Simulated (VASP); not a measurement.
Rh, 1 atom in the cell. Symmetry: Fm-3m, No. 225, cubic system. Conventional cell: a = 3.834 Å, b = 3.834 Å, c = 3.834 Å, α = 90.00°, β = 90.00°, γ = 90.00°. Rh (site symmetry m-3m) has 12 Rh at 2.71 Å within 3.6 Å. 

| Item | Value |
| --- | --- |
| Program | VASP 6.6.1 |
| Task | single point |
| Functional | PBE |
| Potentials or basis | VASP PAW PBE potentials, release 64 (Rh_pv) |
| Cutoff | 500 eV |
| k mesh | 8 × 8 × 8 |
| Occupations | gaussian, width 0.1 eV |
| Spin | no spin polarisation |
| Dipole correction | no |
| Further INCAR settings | ALGO = Normal; EDIFF = 1e-06; NBANDS = 14 |

Potentials or basis: VASP PAW PBE potentials, release 64 (Rh_pv).

Run with:

```sh
$ cat potpaw_PBE.64/Rh_pv/POTCAR > POTCAR
$ mpirun -np 1 vasp_std > vasp.out
```

Hardware: 1 thread of Intel Xeon 8481C (shared host).

Problem. Estimate the wall time of this run.

Solution. It took 4.5 s on 1 thread of Intel Xeon 8481C, on a shared host, peak memory 0.12 GiB. Counts: scf iterations 11, k points 29.
